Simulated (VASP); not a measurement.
# W (Fm-3m) in VASP: further runs

The runs below take W through single point, with PBE.

Everything below comes from runs of VASP 6.6.1. Logs are shortened: lines on timing, memory, paths and dates and some standing lists are left out, and cuts for length are marked.

## (1) The cell of the first run

The structure is cubic, space group Fm-3m (No. 225). The conventional cell has a = 4.038 Å, b = 4.038 Å, c = 4.038 Å, α = 90.00°, β = 90.00°, γ = 90.00°. Within 3.8 Å of W (site symmetry m-3m) lie 12 W at 2.86 Å.

This isn't the form of W at room conditions, which is bcc.

## (2) Single point, PBE

INCAR reads:

```
SYSTEM = W
PREC = Accurate
ENCUT = 500
EDIFF = 1E-6
ISMEAR = -1
SIGMA = 0.08
LREAL = .False.
LASPH = .True.
NELM = 120
ALGO = Normal
ISIF = 2
LWAVE = .False.
LCHARG = .True.
GGA = PE
LELF = .True.
LVHAR = .True.
NBANDS = 13
GGA_COMPAT = .False.
```

KPOINTS reads:

```
regular mesh
0
Gamma
  17 17 17
  0 0 0
```

POSCAR reads:

```
W
1.0
    0.0000000000      2.0189908963      2.0189908963
    2.0189908963      0.0000000000      2.0189908963
    2.0189908963      2.0189908963      0.0000000000
W
1
Direct
    0.0000000000      0.0000000000      0.0000000000
```

Potentials or basis: VASP PAW PBE potentials, release 64 (W_sv).

On the command line:

```
> cat potpaw_PBE.64/W_sv/POTCAR > POTCAR
> mpirun -np 1 vasp_std > vasp.out
```

OUTCAR:

```text
SYSTEM = W
   PREC = Accurate
   ENCUT = 500
   EDIFF = 1E-6
   ISMEAR = -1
   LREAL = .False.
   LASPH = .True.
   NELM = 120
   ISIF = 2
   GGA = PE

 ion  position               nearest neighbor table
   1  0.000  0.000  0.000-

  LATTYP: Found a face centered cubic cell.
 ALAT       =     4.0379817926

  Lattice vectors:

 A1 = (   0.0000000000,   2.0189908963,   2.0189908963)
 A2 = (   2.0189908963,   0.0000000000,   2.0189908963)
 A3 = (   2.0189908963,   2.0189908963,   0.0000000000)

Analysis of symmetry for initial positions (statically):
=====================================================================
 Subroutine PRICEL returns:
 Original cell was already a primitive cell.

 Routine SETGRP: Setting up the symmetry group for a
 face centered cubic supercell.

 Subroutine GETGRP returns: Found 48 space group operations
 (whereof 48 operations were pure point group operations)
 out of a pool of 48 trial point group operations.

The static configuration has the point symmetry O_h .

Analysis of symmetry for dynamics (positions and initial velocities):
=====================================================================
 Subroutine PRICEL returns:
 Original cell was already a primitive cell.

 Routine SETGRP: Setting up the symmetry group for a
 face centered cubic supercell.

 Subroutine GETGRP returns: Found 48 space group operations
 (whereof 48 operations were pure point group operations)
 out of a pool of 48 trial point group operations.

The dynamic configuration has the point symmetry O_h .

 Subroutine INISYM returns: Found 48 space group operations
 (whereof 48 operations are pure point group operations),
 and found     1 'primitive' translations

----------------------------------------------------------------------------------------

                                     Primitive cell

  volume of cell :      16.4601

  direct lattice vectors                    reciprocal lattice vectors
     0.000000000  2.018990896  2.018990896    -0.247648467  0.247648467  0.247648467
     2.018990896  0.000000000  2.018990896     0.247648467 -0.247648467  0.247648467
     2.018990896  2.018990896  0.000000000     0.247648467  0.247648467 -0.247648467

  length of vectors
     2.855284308  2.855284308  2.855284308     0.428939727  0.428939727  0.428939727

  position of ions in fractional coordinates (direct lattice)
     0.000000000  0.000000000  0.000000000

  ion indices of the primitive-cell ions
[... 80 lines left out ...]
   ISIF   =      2    stress and relaxation
   ISYM   =      2    0-nonsym 1-usesym 2-fastsym
   POTIM  = 0.5000    time-step for ionic-motion
   TEBEG  =    0.0;   TEEND  =   0.0 temperature during run
   PSTRESS=    0.0 pullay stress
   NELECT =      14.0000    total number of electrons
   NUPDOWN=      -1.0000    fix difference up-down
   EMIN   =  10.00;   EMAX   =-10.00  energy-range for DOS
   EFERMI =   0.00;   METHOD = LEGACY
   ISMEAR =    -1;   SIGMA  =   0.08  broadening in eV -4-tet -1-fermi 0-gaus
   EFERMI_NEDOS =   21; number of points for ismear=-14 and -15
   IALGO  =     38    algorithm
   IMIX   =      4    mixing-type and parameters
     AMIX     =   0.40;   BMIX     =  1.00
     AMIX_MAG =   1.60;   BMIX_MAG =  1.00
  volume/ion in A,a.u.               =      16.46       111.08
  Fermi-wavevector in a.u.,A,eV,Ry     =   1.551100  2.931154 32.734412  2.405911
  Thomas-Fermi vector in A             =   2.655668
   LORBIT       =      0    0 simple, 1 ext, 2 COOP (PROOUT), +10 PAW based schemes
   GGA     = PE    functional components
   LHFCALC =     F    Hartree Fock is set to
   AEXX    =    0.0000 exact exchange contribution
   IVDW    =     0    specifies the selected vdW correction
   LEPSILON=     F    determine dielectric tensor
   LRPA    =     F    only Hartree local field effects (RPA)
 non-spin polarized calculation
  energy-cutoff  :      500.00
  volume of cell :       16.46
 maximum number of plane-waves:       432
 NGX is ok and might be reduce to    24

 number of electron      14.0000002 magnetization

 Free energy of the ion-electron system (eV)
  ---------------------------------------------------
  ext. energy  EPLUGINS =         0.00000000
  ---------------------------------------------------
  free energy    TOTEN  =       -12.48299119 eV

  energy without entropy =      -12.45496834  energy(sigma->0) =      -12.46897977

 E-fermi :  10.4533     XC(G=0): -13.4191

 val. band max:       10.4524060664   @ k =  -0.4118   0.0588   0.0000
 cond. band min:      10.4551746580   @ k =   0.2353   0.2353   0.0000
 fundamental gap:      0.0027685916
 Fermi energy:        10.4532847194

 k-point     1 :       0.0000    0.0000    0.0000
  band No.  band energies     occupation
      1     -63.2309      2.00000
      2     -26.8655      2.00000
      3     -26.8655      2.00000
      4     -26.8655      2.00000
      5       1.4716      2.00000
      6       9.8950      1.99814
      7       9.8950      1.99814
      8       9.8950      1.99814
      9      13.0066      0.00000
     10      13.0066      0.00000
     11      23.2319      0.00000
     12      28.4346      0.00000
     13      28.4346      0.00000
[... 354 lines left out ...]
  band No.  band energies     occupation
      1     -63.2099      2.00000
      2     -27.0924      2.00000
      3     -26.9238      2.00000
      4     -26.8846      2.00000
      5       2.3876      2.00000
      6       9.2450      2.00000
      7      10.2845      1.78361
      8      10.2905      1.76890
      9      12.4053      0.00000
     10      13.0451      0.00000
     11      24.9079      0.00000
     12      26.1741      0.00000
     13      29.3495      0.00000

 [... further k-points ...]

------------------------ aborting loop because EDIFF is reached ----------------------------------------

  FORCE on cell =-STRESS in cart. coord.  units (eV):
  Direction    XX          YY          ZZ          XY          YZ          ZX
  --------------------------------------------------------------------------------------
  -------------------------------------------------------------------------------------
  Total        0.0507134      0.0507134      0.0507134      0.0000000     -0.0000000      0.0000000
  in kB        4.9362860      4.9362860      4.9362860      0.0000000     -0.0000000      0.0000000
  external PRESSURE =       4.9362860 kB  Pullay stress =       0.0000000 kB

 VOLUME and BASIS-vectors are now :
 -----------------------------------------------------------------------------
  energy-cutoff  :      500.00
  volume of cell :       16.46
      direct lattice vectors                 reciprocal lattice vectors
     0.000000000  2.018990896  2.018990896    -0.247648467  0.247648467  0.247648467
     2.018990896  0.000000000  2.018990896     0.247648467 -0.247648467  0.247648467
     2.018990896  2.018990896  0.000000000     0.247648467  0.247648467 -0.247648467

 POSITION                                       TOTAL-FORCE (eV/Angst)
 -----------------------------------------------------------------------------------
      0.00000      0.00000      0.00000         0.000000      0.000000      0.000000
 -----------------------------------------------------------------------------------
    total drift:                               -0.000000      0.000000      0.000000

  FREE ENERGIE OF THE ION-ELECTRON SYSTEM (eV)
  ---------------------------------------------------
  free  energy   TOTEN  =       -12.4829911943 eV

  energy  without entropy=      -12.4549683369  energy(sigma->0) =      -12.46897977
```

OSZICAR:

```text
N       E                     dE             d eps       ncg     rms          rms(c)
DAV:   1     0.858769733036E+02    0.85877E+02   -0.72448E+03  4290   0.118E+03
DAV:   2    -0.114094192407E+02   -0.97286E+02   -0.93465E+02  4775   0.313E+02
DAV:   3    -0.131017779151E+02   -0.16924E+01   -0.16834E+01  4745   0.399E+01
DAV:   4    -0.131091221484E+02   -0.73442E-02   -0.73439E-02  4845   0.290E+00
DAV:   5    -0.131091842070E+02   -0.62059E-04   -0.62058E-04  4780   0.254E-01    0.189E+01
DAV:   6    -0.126112871574E+02    0.49790E+00   -0.42974E-01  4565   0.866E+00    0.732E+00
DAV:   7    -0.124871698881E+02    0.12412E+00   -0.20892E-01  4750   0.570E+00    0.577E-01
DAV:   8    -0.124830807380E+02    0.40892E-02   -0.41106E-03  4350   0.833E-01    0.874E-02
DAV:   9    -0.124829903078E+02    0.90430E-04   -0.12614E-04  5015   0.131E-01    0.347E-02
DAV:  10    -0.124829905929E+02   -0.28508E-06   -0.11412E-05  4600   0.435E-02    0.295E-03
DAV:  11    -0.124829911943E+02   -0.60145E-06   -0.18505E-07  2980   0.544E-03
   1 F= -.12482991E+02 E0= -.12468980E+02  d E =-.280229E-01
```

stdout:

```text
POSCAR found type information on POSCAR W
 POSCAR found :  1 types and       1 ions
 scaLAPACK will be used
 LDA part: xc-table for (Slater+PW92), standard interpolation
 POSCAR, INCAR and KPOINTS ok, starting setup
 FFT: planning ... GRIDC
 FFT: planning ... GRID_SOFT
 FFT: planning ... GRID
 WAVECAR not read
 entering main loop
```

Wall time 14 s (1 thread of Intel Xeon 8481C, shared host); peak memory 0.16 GiB.

What came out:

| Quantity | Value |
| --- | --- |
| Free energy | -12.4830 eV |
| Pressure | 0.5 GPa |
| Band gap on the k mesh | zero (bands 7 and 8 overlap by 3.42 eV) |

Caveat: spin-orbit coupling is left out, which moves the levels of the heavy elements.

## (3) Single point, PBE (15.98 Å³/atom)

This run uses another cell than the first one, of 15.98 Å³/atom.

INCAR reads:

```
PREC = Accurate
ENCUT = 500
EDIFF = 1E-6
ISMEAR = -1
SIGMA = 0.08
LREAL = False
LASPH = True
NELM = 120
ALGO = Normal
ISIF = 2
LWAVE = False
LCHARG = False
GGA = PE
NBANDS = 13
GGA_COMPAT = False
```

KPOINTS reads:

```
regular mesh
0
Gamma
  17 17 17
```

POSCAR reads:

```
W
1.0
    0.0000000000      1.9992822212      1.9992822212
    1.9992822212      0.0000000000      1.9992822212
    1.9992822212      1.9992822212      0.0000000000
W
1
Direct
    0.0000000000      0.0000000000      0.0000000000
```

Potentials or basis: VASP PAW PBE potentials, release 64 (W_sv).

On the command line:

```
> cat potpaw_PBE.64/W_sv/POTCAR > POTCAR
> mpirun -np 1 vasp_std > vasp.out
```

OUTCAR:

```text
PREC = Accurate
   ENCUT = 500
   EDIFF = 1E-6
   ISMEAR = -1
   LREAL = False
   LASPH = True
   NELM = 120
   ISIF = 2
   GGA = PE

 ion  position               nearest neighbor table
   1  0.000  0.000  0.000-

  LATTYP: Found a face centered cubic cell.
 ALAT       =     3.9985644424

  Lattice vectors:

 A1 = (   0.0000000000,   1.9992822212,   1.9992822212)
 A2 = (   1.9992822212,   0.0000000000,   1.9992822212)
 A3 = (   1.9992822212,   1.9992822212,   0.0000000000)

Analysis of symmetry for initial positions (statically):
=====================================================================
 Subroutine PRICEL returns:
 Original cell was already a primitive cell.

 Routine SETGRP: Setting up the symmetry group for a
 face centered cubic supercell.

 Subroutine GETGRP returns: Found 48 space group operations
 (whereof 48 operations were pure point group operations)
 out of a pool of 48 trial point group operations.

The static configuration has the point symmetry O_h .

Analysis of symmetry for dynamics (positions and initial velocities):
=====================================================================
 Subroutine PRICEL returns:
 Original cell was already a primitive cell.

 Routine SETGRP: Setting up the symmetry group for a
 face centered cubic supercell.

 Subroutine GETGRP returns: Found 48 space group operations
 (whereof 48 operations were pure point group operations)
 out of a pool of 48 trial point group operations.

The dynamic configuration has the point symmetry O_h .

 Subroutine INISYM returns: Found 48 space group operations
 (whereof 48 operations are pure point group operations),
 and found     1 'primitive' translations

----------------------------------------------------------------------------------------
[... 114 lines left out ...]
  Thomas-Fermi vector in A             =   2.668726
   LORBIT       =      0    0 simple, 1 ext, 2 COOP (PROOUT), +10 PAW based schemes
   GGA     = PE    functional components
   LHFCALC =     F    Hartree Fock is set to
   AEXX    =    0.0000 exact exchange contribution
   IVDW    =     0    specifies the selected vdW correction
   LEPSILON=     F    determine dielectric tensor
   LRPA    =     F    only Hartree local field effects (RPA)
 non-spin polarized calculation
  energy-cutoff  :      500.00
  volume of cell :       15.98
 maximum number of plane-waves:       419
 NGX is ok and might be reduce to    24

 number of electron      14.0000000 magnetization

 Free energy of the ion-electron system (eV)
  ---------------------------------------------------
  ext. energy  EPLUGINS =         0.00000000
  ---------------------------------------------------
  free energy    TOTEN  =       -12.46832986 eV

  energy without entropy =      -12.44116924  energy(sigma->0) =      -12.45474955

 E-fermi :  10.8626     XC(G=0): -13.5834

 val. band max:       10.8579240109   @ k =  -0.4118   0.1765   0.0588
 cond. band min:      10.8658798467   @ k =  -0.1765   0.0588   0.0000
 fundamental gap:      0.0079558358
 Fermi energy:        10.8626230943

 k-point     1 :       0.0000    0.0000    0.0000
  band No.  band energies     occupation
      1     -62.7630      2.00000
      2     -26.3588      2.00000
      3     -26.3588      2.00000
      4     -26.3588      2.00000
      5       1.7261      2.00000
      6      10.2672      1.99883
      7      10.2672      1.99883
      8      10.2672      1.99883
      9      13.5133      0.00000
     10      13.5133      0.00000
     11      23.6755      0.00000
     12      29.0251      0.00000
     13      29.0251      0.00000
[... 354 lines left out ...]
  band No.  band energies     occupation
      1     -62.7390      2.00000
      2     -26.6106      2.00000
      3     -26.4232      2.00000
      4     -26.3797      2.00000
      5       2.6734      2.00000
      6       9.5904      2.00000
      7      10.6709      1.83316
      8      10.6794      1.81617
      9      12.8777      0.00000
     10      13.5490      0.00000
     11      25.4127      0.00000
     12      26.7497      0.00000
     13      29.9945      0.00000

 [... further k-points ...]

------------------------ aborting loop because EDIFF is reached ----------------------------------------

  FORCE on cell =-STRESS in cart. coord.  units (eV):
  Direction    XX          YY          ZZ          XY          YZ          ZX
  --------------------------------------------------------------------------------------
  -------------------------------------------------------------------------------------
  Total        0.9342533      0.9342533      0.9342533      0.0000000      0.0000000     -0.0000000
  in kB       93.6532590     93.6532590     93.6532590      0.0000000      0.0000000     -0.0000000
  external PRESSURE =      93.6532590 kB  Pullay stress =       0.0000000 kB

 VOLUME and BASIS-vectors are now :
 -----------------------------------------------------------------------------
  energy-cutoff  :      500.00
  volume of cell :       15.98
      direct lattice vectors                 reciprocal lattice vectors
     0.000000000  1.999282221  1.999282221    -0.250089755  0.250089755  0.250089755
     1.999282221  0.000000000  1.999282221     0.250089755 -0.250089755  0.250089755
     1.999282221  1.999282221  0.000000000     0.250089755  0.250089755 -0.250089755

 POSITION                                       TOTAL-FORCE (eV/Angst)
 -----------------------------------------------------------------------------------
      0.00000      0.00000      0.00000         0.000000      0.000000     -0.000000
 -----------------------------------------------------------------------------------
    total drift:                               -0.000000      0.000000     -0.000000

  FREE ENERGIE OF THE ION-ELECTRON SYSTEM (eV)
  ---------------------------------------------------
  free  energy   TOTEN  =       -12.4683298639 eV

  energy  without entropy=      -12.4411692363  energy(sigma->0) =      -12.45474955
```

stdout:

```text
POSCAR found type information on POSCAR W
 POSCAR found :  1 types and       1 ions
 scaLAPACK will be used
 LDA part: xc-table for (Slater+PW92), standard interpolation
 POSCAR, INCAR and KPOINTS ok, starting setup
 FFT: planning ... GRIDC
 FFT: planning ... GRID_SOFT
 FFT: planning ... GRID
 WAVECAR not read
 entering main loop
```

Run time: 18 s. Hardware: 1 thread of Intel Xeon 8481C, shared host; peak memory 0.16 GiB.

What came out:

```yaml
Free_energy: -12.4683 eV
Pressure: 9.4 GPa
Band_gap_on_the_k_mesh: zero (bands 7 and 8 overlap by 3.62 eV)
```

Levels at points of the mesh, in eV from the Fermi level:
| k point | band 4 | band 5 | band 6 | band 7 | band 8 | band 9 | band 10 | band 11 |
| --- | --- | --- | --- | --- | --- | --- | --- | --- |
| (0.00, 0.00, 0.00) | -37.22 | -9.14 | -0.60 | -0.60 | -0.60 | 2.65 | 2.65 | 12.81 |

Caveat: the cell stands under pressure; spin-orbit coupling is left out, which moves the levels of the heavy elements.
